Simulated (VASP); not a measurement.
# HfTi2S4 (P-4m2) in VASP: relaxation of cell and atoms with PBE

Aim: the relaxation of cell and atoms of HfTi2S4 with PBE.

Everything below comes from runs of VASP 6.6.1. Logs are shortened: lines on timing, memory, paths and dates and some standing lists are left out, and cuts for length are marked.

**1. The cell of the first run**

Symmetry: P-4m2, No. 115, tetragonal system. The conventional cell has a = 3.857 Å, b = 3.857 Å, c = 9.872 Å, α = 90.00°, β = 90.00°, γ = 90.00°. Within 3.4 Å of Hf (site symmetry -4m2) lie 4 S at 2.54 Å and 4 Ti at 3.26 Å. Within 3.9 Å of Ti (site symmetry 2mm) lie 8 S at 2.90 to 3.00 Å and 2 Hf at 3.26 Å and 4 Ti at 3.86 Å. Within 3.4 Å of S (site symmetry 2mm) lie 2 Hf at 2.54 Å and 4 Ti at 2.90 Å. Within 3.6 Å of S (site symmetry -4m2) lie 4 S at 2.73 Å and 4 Ti at 3.00 Å. S (site symmetry -4m2) has 4 S at 2.73 Å and 4 Ti at 3.00 Å within 3.6 Å.

The cell was generated, and may not be a known phase.

**2. Relaxation of cell and atoms, PBE, collinear spin**

File INCAR:

```
PREC = Accurate
ENCUT = 600
EDIFF = 1E-7
ISMEAR = 0
SIGMA = 0.15
LREAL = F
LASPH = T
NELM = 150
ALGO = Normal
ISIF = 3
LWAVE = F
LCHARG = F
ISPIN = 2
MAGMOM = 0 1 1 0 0 0 0
LORBIT = 11
LMAXMIX = 4
GGA = PE
IBRION = 2
NSW = 36
EDIFFG = -0.08
```

File KPOINTS:

```
Automatic mesh
0
Gamma
  3 3 2
```

File POSCAR:

```
HfTi2S4
1.0
    3.8570465700      0.0000000000      0.0000000000
    0.0000000000      3.8570465700      0.0000000000
    0.0000000000      0.0000000000      9.8718936200
Hf Ti S
1 2 4
Direct
    0.5000000000      0.5000000000      0.5000000000
    0.5000000000      0.0000000000      0.7667356100
    0.0000000000      0.5000000000      0.2332643900
    0.5000000000      0.0000000000      0.3317801700
    0.0000000000      0.5000000000      0.6682198300
    0.5000000000      0.5000000000      0.0000000000
    0.0000000000      0.0000000000      0.0000000000
```

Potentials or basis: VASP PAW PBE potentials, release 64 (Hf_pv, Ti_sv, S).

The run is started by

```bash
$ cat potpaw_PBE.64/Hf_pv/POTCAR potpaw_PBE.64/Ti_sv/POTCAR potpaw_PBE.64/S/POTCAR > POTCAR
$ mpirun -np 1 vasp_std > vasp.out
```

OUTCAR:

```text
PREC = Accurate
   ENCUT = 600
   EDIFF = 1E-7
   ISMEAR = 0
   LREAL = F
   LASPH = T
   NELM = 150
   ISIF = 3
   ISPIN = 2
   LORBIT = 11
   GGA = PE
   IBRION = 2
   NSW = 36
   EDIFFG = -0.08

 ion  position               nearest neighbor table
   1  0.500  0.500  0.500-   4 2.54   5 2.54   4 2.54   5 2.54   2 3.26   2 3.26   3 3.26   3 3.26

   2  0.500  0.000  0.767-   1 3.26   1 3.26
   3  0.000  0.500  0.233-   1 3.26   1 3.26
   4  0.500  0.000  0.332-   1 2.54   1 2.54
   5  0.000  0.500  0.668-   1 2.54   1 2.54
   6  0.500  0.500  0.000-   7 2.73   7 2.73   7 2.73   7 2.73
   7  0.000  0.000  0.000-   6 2.73   6 2.73   6 2.73   6 2.73

  LATTYP: Found a simple tetragonal cell.
 ALAT       =     3.8570465700
 C/A-ratio  =     2.5594437197

  Lattice vectors:

 A1 = (   3.8570465700,   0.0000000000,   0.0000000000)
 A2 = (   0.0000000000,   3.8570465700,   0.0000000000)
 A3 = (   0.0000000000,   0.0000000000,   9.8718936200)

Analysis of symmetry for initial positions (statically):
=====================================================================
 Subroutine PRICEL returns:
 Original cell was already a primitive cell.

 Routine SETGRP: Setting up the symmetry group for a
 simple tetragonal supercell.

 Subroutine GETGRP returns: Found  8 space group operations
 (whereof  8 operations were pure point group operations)
 out of a pool of 16 trial point group operations.

The static configuration has the point symmetry D_2d.

Analysis of symmetry for dynamics (positions and initial velocities):
=====================================================================
 Subroutine PRICEL returns:
 Original cell was already a primitive cell.

 Routine SETGRP: Setting up the symmetry group for a
 simple tetragonal supercell.

 Subroutine GETGRP returns: Found  8 space group operations
 (whereof  8 operations were pure point group operations)
 out of a pool of 16 trial point group operations.

The dynamic configuration has the point symmetry D_2d.

Analysis of structural, dynamic, and magnetic symmetry:
=====================================================================
 Subroutine PRICEL returns:
 Original cell was already a primitive cell.

 Routine SETGRP: Setting up the symmetry group for a
 simple tetragonal supercell.

 Subroutine GETGRP returns: Found  8 space group operations
 (whereof  8 operations were pure point group operations)
[... 129 lines left out ...]
 maximum number of plane-waves:      4908
 NGX is ok and might be reduce to    32

--------------------------------------- Ionic step        1  -------------------------------------------

 number of electron      58.0000014 magnetization      -0.0005447

 number of electron      58.0000014 magnetization       0.0000149

 Free energy of the ion-electron system (eV)
  ---------------------------------------------------
  ext. energy  EPLUGINS =         0.00000000
  ---------------------------------------------------
  free energy    TOTEN  =       -44.74672924 eV

  energy without entropy =      -44.58361641  energy(sigma->0) =      -44.66517283

------------------------ aborting loop because EDIFF is reached ----------------------------------------

  FORCE on cell =-STRESS in cart. coord.  units (eV):
  Direction    XX          YY          ZZ          XY          YZ          ZX
  --------------------------------------------------------------------------------------
  -------------------------------------------------------------------------------------
  Total      -10.4006899    -10.4006899    -13.2407799      0.0000000      0.0000000      0.0000000
  in kB     -113.4651522   -113.4651522   -144.4487932      0.0000000      0.0000000      0.0000000
  external PRESSURE =    -123.7930325 kB  Pullay stress =       0.0000000 kB
[... 108 lines left out ...]
  FREE ENERGIE OF THE ION-ELECTRON SYSTEM (eV)
  ---------------------------------------------------
  free  energy   TOTEN  =       -46.1215502038 eV

  energy  without entropy=      -45.9867394010  energy(sigma->0) =      -46.05414480

[... ionic steps 4 to 16 ...]

--------------------------------------- Ionic step       17  -------------------------------------------

 number of electron      57.9999991 magnetization       0.0000579

------------------------ aborting loop because EDIFF is reached ----------------------------------------
[... 77 lines left out ...]
--------------------------------------- Ionic step       19  -------------------------------------------

 number of electron      57.9999993 magnetization       0.0002012

 Free energy of the ion-electron system (eV)
  ---------------------------------------------------
  ext. energy  EPLUGINS =         0.00000000
  ---------------------------------------------------
  free energy    TOTEN  =       -48.00553517 eV

  energy without entropy =      -47.94814614  energy(sigma->0) =      -47.97684065

 E-fermi :   7.0801     XC(G=0): -10.4907

 val. band max:        6.9874855403   @ k =   0.3333   0.0000   0.0000
 cond. band min:       7.1182023017   @ k =   0.3333   0.0000   0.0000
 fundamental gap:      0.1307167614
 Fermi energy:         7.0801496223

 spin component 1

 k-point     1 :       0.0000    0.0000    0.0000
  band No.  band energies     occupation
      1     -50.6339      1.00000
      2     -50.6318      1.00000
      3     -26.9675      1.00000
      4     -26.9675      1.00000
      5     -26.9489      1.00000
      6     -26.9489      1.00000
[... 217 lines left out ...]
     34       8.2459      0.00000
     35       8.3758      0.00000
 Fermi energy:         7.0801496223

 spin component 2

 k-point     1 :       0.0000    0.0000    0.0000
  band No.  band energies     occupation
      1     -50.6338      1.00000
      2     -50.6317      1.00000
      3     -26.9674      1.00000
      4     -26.9674      1.00000
      5     -26.9488      1.00000
      6     -26.9488      1.00000
[... 251 lines left out ...]
  FREE ENERGIE OF THE ION-ELECTRON SYSTEM (eV)
  ---------------------------------------------------
  free  energy   TOTEN  =       -48.0055351656 eV

  energy  without entropy=      -47.9481461364  energy(sigma->0) =      -47.97684065

 reached required accuracy - stopping structural energy minimisation

 total charge

# of ion       s       p       d       tot
------------------------------------------
    1        0.301   6.396   1.611   8.307
    2        2.161   6.088   1.955  10.204
    3        2.161   6.088   1.955  10.204
    4        1.333   2.381   0.000   3.714
    5        1.333   2.381   0.000   3.714
    6        1.346   2.426   0.000   3.772
    7        1.343   2.429   0.000   3.773
--------------------------------------------------
tot          9.978  28.189   5.521  43.688

 magnetization (x)

# of ion       s       p       d       tot
------------------------------------------
    1       -0.000  -0.000  -0.000  -0.000
    2        0.000   0.000   0.000   0.000
    3        0.000   0.000   0.000   0.000
    4       -0.000  -0.000   0.000  -0.000
    5       -0.000  -0.000   0.000  -0.000
    6       -0.000  -0.000   0.000  -0.000
    7       -0.000  -0.000   0.000  -0.000
--------------------------------------------------
tot         -0.000  -0.000   0.000   0.000
```

Run time: 22 min. Hardware: 1 thread of AMD EPYC 7R13 (Zen 3), shared host; peak memory 0.36 GiB.

Results:

```yaml
Free_energy: -48.0055 eV
Relaxed_volume: 18.94 Å³/atom
Relaxed_cell: a = 3.985 Å, b = 3.985 Å, c = 8.348 Å, α = 90.00°, β = 90.00°, γ = 90.00°
Space_group_after_relaxing_to_0.1_Å: P-4m2 (No. 115)
Energy_gained_by_relaxing: 465.5 meV/atom
Ionic_steps: 19
Pressure_after_relaxing: -0.2 GPa
Largest_force_after_relaxing: 0.020 eV/Å
Band_gap_on_the_k_mesh: zero (filled and empty bands overlap)
Net_moment: 0.00 μB per cell
Valence_electrons_inside_the_program's_atomic_spheres: Hf 8.31; Ti 10.20; S 3.71, 3.77 (each value once)
```

Forces on the atoms (eV/Å):
```
Hf   0.000  0.000  0.000
Ti   0.000  0.000  0.011
Ti   0.000  0.000 -0.011
S    0.000  0.000 -0.020
S    0.000  0.000  0.020
S    0.000  0.000  0.000
S    0.000  0.000  0.000
```

Step by step:
| step | energy change (eV) | largest force (eV/Å) | pressure (GPa) | volume (Å³) |
| --- | --- | --- | --- | --- |
| 1 | 0.0000 | 1.2704 | -12.38 | 146.86 |
| 2 | -1.3185 | 2.5258 | 6.51 | 115.01 |
| 3 | -1.3748 | 2.1846 | 2.24 | 119.33 |
| 4 | -2.1577 | 2.0255 | 4.09 | 114.92 |
| 5 | -2.5304 | 0.2965 | 10.10 | 109.13 |
| 6 | -2.6735 | 1.1733 | -2.57 | 122.49 |
| 7 | -2.7711 | 0.7170 | 1.71 | 116.74 |
| 8 | -2.8317 | 0.4463 | 0.26 | 118.54 |
| 9 | -2.8504 | 0.3966 | -0.98 | 120.31 |
| 10 | -2.8750 | 0.3358 | 1.10 | 119.32 |
| 11 | -2.8753 | 0.3342 | 1.39 | 119.19 |
| 12 | -2.9102 | 0.4743 | 1.29 | 120.59 |
| 13 | -3.0882 | 0.7596 | 0.77 | 124.78 |
| 14 | -3.2247 | 0.2943 | 0.01 | 132.96 |
| 15 | -3.2365 | 0.4122 | 0.05 | 130.98 |
| 16 | -3.2563 | 0.1491 | 0.34 | 132.34 |
| 17 | -3.2576 | 0.0720 | 0.27 | 132.08 |
| 18 | -3.2566 | 0.0743 | -0.84 | 133.28 |
| 19 | -3.2588 | 0.0198 | -0.22 | 132.59 |

Final structure:
```cif
data_structure
_symmetry_space_group_name_H-M 'P 1'
_symmetry_Int_Tables_number 1
_cell_length_a 3.9854
_cell_length_b 3.9854
_cell_length_c 8.3481
_cell_angle_alpha 90.000
_cell_angle_beta 90.000
_cell_angle_gamma 90.000
_cell_volume 132.59
loop_
_atom_site_label
_atom_site_type_symbol
_atom_site_fract_x
_atom_site_fract_y
_atom_site_fract_z
_atom_site_occupancy
Hf1 Hf 0.50000 0.50000 0.50000 1
Ti1 Ti 0.50000 0.00000 0.83455 1
Ti2 Ti 0.00000 0.50000 0.16545 1
S1 S 0.50000 0.00000 0.32320 1
S2 S 0.00000 0.50000 0.67680 1
S3 S 0.50000 0.50000 0.00000 1
S4 S 0.00000 0.00000 0.00000 1
```

Caveat: the k points lie up to 0.53 Å⁻¹ apart in the final cell; a cell axis changed by over 15 % at a fixed basis, so the end point is rough; spin-orbit coupling is left out, which moves the levels of the heavy elements.

The gap in the log of VASP goes by the Fermi energy; the results here count the filled bands.